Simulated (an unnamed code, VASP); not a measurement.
## One calculation of Te3O2, two programs

```
Te O
1.0
     4.01751    0.00000    0.00000
    -2.00875    3.47926    0.00000
     0.00000    0.00000    7.77036
Te O
3 2
Direct
  0.00000 0.00000 0.00000
  0.33333 0.66667 0.63781
  0.66667 0.33333 0.36219
  0.33333 0.66667 0.91126
  0.66667 0.33333 0.08874
```

Change from the starting cell: species swapped into the Ga3Pt2 type (P-3m1, No. 164).

Alike in both runs: functional PBE; k mesh 6 × 6 × 4; occupations gaussian, width 0.1 eV; no spin polarisation.

The unnamed code relaxed the structure, and its values are those at the end. VASP's run is a single point on that final structure, the one shown.

```csv
,VASP,unnamed code
version,VASP 6.6.1,unnamed code
potentials or method,"VASP PAW PBE potentials, release 64 (Te, O)","scalar-relativistic, plane waves, PAW"
plane-wave cutoff (eV),520,420
valence electrons in the cell,30,60
```

The unnamed code gave:

* gap on the k mesh at the Fermi level (eV): none
* pressure (GPa): 0.0
* rms of the force components (eV/Å): 0.002

Task: Estimate VASP's values.

Result: gap on the k mesh at the Fermi level (eV): none; pressure (GPa): -0.3; rms of the force components (eV/Å): 0.005.

A gap of «none» marks a metal or a gap that the smearing closes. VASP's potentials hold 30 valence electrons a cell and the unnamed code's 60, so a difference there can come from the potentials and not from the codes.

Neither program's run includes spin-orbit coupling.

Cost of the runs:

- unnamed code: 147 s of wall time on 1 thread of an Arm Neoverse V1, started by `dft run input.yaml --threads 1 --pin off --max-ram 2560MiB --backend cpu --events-out ev --progress --plain --runs-dir out`.

Each time is that of a single run on a shared host, so it is rough. The unnamed code's time covers its whole relaxation, of 23 steps. The unnamed code was a development build.
